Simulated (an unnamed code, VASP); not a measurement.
# CdS in VASP and in the unnamed code

```
Cd S
1.0
     0.00000    2.72678    2.72678
     2.79658    0.00000    2.72678
     2.79658    2.72678    0.00000
Cd S
1 1
Direct
  0.00000 0.00000 0.00000
  0.50000 0.50000 0.50000
```

Change from the starting cell: uniaxial_x strain +2.6%.

Alike in both runs: task single point; functional HSE06; k mesh 6 × 6 × 6; no spin polarisation.

|  | VASP | unnamed code |
| --- | --- | --- |
| version | VASP 6.6.1 | unnamed code |
| potentials or method | VASP PAW PBE potentials, release 64 (Cd, S) | plane waves, PAW |
| plane-wave cutoff (eV) | 520 | 420 |
| occupations | gaussian, width 0.01 eV | fixed |
| valence electrons in the cell | 18 | 26 |

```tsv
	VASP	unnamed code	unnamed code less VASP
gap on the k mesh at the Fermi level (eV)	1.11	1.13	+0.016
pressure (GPa)	-1.5	-1.8	-0.34
traceless stress, the component that is largest in VASP (GPa)	-1.10	-1.04	+0.053
```

VASP's potentials hold 18 valence electrons a cell and the unnamed code's 26, so a difference there can come from the potentials and not from the codes. The unnamed code's warnings: stress exchange threshold loose, stress scf threshold loose.
